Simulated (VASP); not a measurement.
Crystal: TiC.

```
CELL_PARAMETERS angstrom
3.04209 0.00000 0.00000
-1.52104 2.63452 0.00000
0.00000 0.00000 2.69797
ATOMIC_POSITIONS crystal
Ti 0.00000 0.00000 0.50000
C 0.33333 0.66667 0.00000
```

- Program: VASP 6.6.1
- Task: relaxation of cell and atoms
- Functional: revPBE
- Dispersion: D3(BJ)
- Potentials or basis: VASP PAW PBE potentials, release 64 (Ti_sv, C)
- Cutoff: 600 eV
- k mesh: 10 × 10 × 10
- Occupations: fermi-dirac, width 0.05 eV
- Spin: no spin polarisation

At the start: pressure -9.0 GPa; volume 10.81 Å³/atom.

Problem. How do energy, volume and symmetry change on relaxing?

Solution. Over 7 steps the energy falls by 13.5 meV/atom and the volume is 10.34 Å³/atom (-4.3 %); space group P-6m2 (No. 187, to 0.05 Å).

The path:
| step | energy change (eV) | largest force (eV/Å) | pressure (GPa) | volume (Å³) |
| --- | --- | --- | --- | --- |
| 1 | 0.0000 | 0.0001 | -9.01 | 21.62 |
| 2 | 0.0080 | 0.0000 | 11.93 | 19.78 |
| 3 | -0.0261 | 0.0001 | -0.09 | 20.74 |
| 4 | -0.0261 | 0.0001 | 0.11 | 20.72 |
| 5 | -0.0270 | 0.0000 | 0.12 | 20.69 |
| 6 | -0.0271 | 0.0000 | 0.13 | 20.68 |
| 7 | -0.0271 | 0.0000 | 0.13 | 20.68 |

Final structure:
```
CELL_PARAMETERS angstrom
2.98812 -0.00001 0.00000
-1.49406 2.58778 0.00000
0.00000 0.00000 2.67490
ATOMIC_POSITIONS crystal
Ti 0.00000 0.00000 0.50000
C 0.33333 0.66667 0.00000
```

Caveat: the PAW data sets were made with another functional, which shifts forces and pressure a little; pairwise dispersion overbinds metals, which lowers pressure and volume.

Time and hardware: the revPBE+D3(BJ) cell relaxation behind this (2 atoms in its input) needed 78 s on one MPI rank of Intel Xeon 6975P-C (Granite Rapids). Command: `mpirun -np 1 vasp_std > vasp.out`. The host was shared with other jobs, which can slow a run.
